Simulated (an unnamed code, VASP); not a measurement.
**Two plane-wave programs on HfO2**

```
CELL_PARAMETERS angstrom
5.16112 0.00000 -0.01580
0.00000 5.21189 0.00000
-0.88199 0.00000 5.27908
ATOMIC_POSITIONS crystal
Hf 0.27575 0.04289 0.20837
Hf 0.72425 0.54289 0.29163
Hf 0.72425 0.95711 0.79163
Hf 0.27575 0.45711 0.70837
O 0.44917 0.75721 0.47663
O 0.55083 0.25721 0.02337
O 0.55083 0.24279 0.52337
O 0.44917 0.74279 0.97663
O 0.06713 0.32861 0.34847
O 0.93287 0.82861 0.15153
O 0.93287 0.67139 0.65153
O 0.06713 0.17139 0.84847
```

Alike in both runs: task single point; functional PBE; k mesh 4 × 4 × 4; no spin polarisation.

```csv
,VASP,unnamed code
version,VASP 6.6.1,unnamed code
potentials or method,"VASP PAW PBE potentials, release 64 (Hf_pv, O)","plane waves, PAW"
plane-wave cutoff (eV),520,420
occupations,"gaussian, width 0.01 eV",fixed
valence electrons in the cell,88,152
```

|  | VASP | unnamed code | unnamed code less VASP |
| --- | --- | --- | --- |
| gap on the k mesh at the Fermi level (eV) | 4.00 | 4.04 | +0.043 |
| pressure (GPa) | -3.0 | 0.0 | +3.04 |
| traceless stress, the component that is largest in VASP (GPa) | -0.19 | 0.00 | +0.189 |
| rms of the force components (eV/Å) | 0.035 | 0.001 | -0.0339 |

Atom by atom the forces differ by 0.034 eV/Å (rms over components). VASP's potentials hold 88 valence electrons a cell and the unnamed code's 152, so a difference there can come from the potentials and not from the codes.

Neither program's run includes spin-orbit coupling.

How long it took:

|  | VASP | unnamed code |
| --- | --- | --- |
| wall time | not given | 14 s |
| run on | 1 core | 2 threads |
| processor | Intel Xeon Platinum 8488C (Sapphire Rapids) | Arm Neoverse V1 |
| launch command | `mpirun -np 1 vasp_std > vasp.out` | `dft run input.yaml --threads 2 --pin off --max-ram 3686MiB --backend cpu --events-out ev --progress --plain --runs-dir out` |

Each time is that of a single run on a host shared with other jobs, which can slow it. A time includes anything else that the run computed. The unnamed code was a development build.
